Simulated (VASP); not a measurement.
## YH3O3: single point with r2SCAN

Crystal: YH3O3.

```
O H Y
1.0
     6.22224    0.00000    0.00000
    -3.11112    5.38863    0.00000
     0.00000    0.00000    3.52206
O H Y
6 6 2
Direct
  0.39580 0.31160 0.25000
  0.08420 0.39580 0.75000
  0.68840 0.08420 0.25000
  0.60420 0.68840 0.75000
  0.91580 0.60420 0.25000
  0.31160 0.91580 0.75000
  0.25846 0.14366 0.25000
  0.11480 0.25846 0.75000
  0.85634 0.11480 0.25000
  0.74154 0.85634 0.75000
  0.88520 0.74154 0.25000
  0.14366 0.88520 0.75000
  0.33333 0.66667 0.25000
  0.66666 0.33333 0.75000
```

| Property | Result |
| --- | --- |
| Program | VASP 6.6.1 |
| Task | single point |
| Functional | r2SCAN |
| Potentials or basis | VASP PAW PBE potentials, release 64 (O, H, Y_sv) |
| Cutoff | 520 eV |
| k mesh | 5 × 5 × 7 |
| Occupations | fermi-dirac, width 0.1 eV |
| Spin | no spin polarisation |
| Dipole correction | no |
| Further INCAR settings | ALGO = Normal; EDIFF = 1e-06; NBANDS = 45 |

| Property | Result |
| --- | --- |
| Pressure | 2.3 GPa |
| Largest force | 0.227 eV/Å |
| Band gap on the k mesh | 3.76 eV |

Forces in eV/Å, atoms in the order of the input:
```
O   -0.207 -0.047  0.000
O   -0.063 -0.203  0.000
O    0.144 -0.156  0.000
O    0.207  0.047  0.000
O    0.063  0.203  0.000
O   -0.144  0.156  0.000
H    0.224 -0.034  0.000
H    0.142  0.177  0.000
H   -0.082  0.211  0.000
H   -0.224  0.034  0.000
H   -0.142 -0.177  0.000
H    0.082 -0.211  0.000
Y    0.000  0.000  0.000
Y    0.000  0.000  0.000
```

Stress tensor (GPa, compression positive):
```
1.90 0.00 0.00
0.00 1.90 0.00
0.00 0.00 3.08
```

Levels at points of the mesh, in eV from the valence-band top:
```csv
k point,band 30,band 31,band 32,band 33,band 34,band 35
"(0.00, 0.00, 0.00)",-0.73,-0.73,0.00,3.76,6.20,6.94
```

Wall time 16 min on 1 thread of Intel(R) Xeon(R) Platinum 8488C (Sapphire Rapids), with other jobs on the host, peak memory 0.43 GiB.

Caveat: the PAW data sets were made with another functional, which shifts forces and pressure a little. A k mesh can miss the band edges.
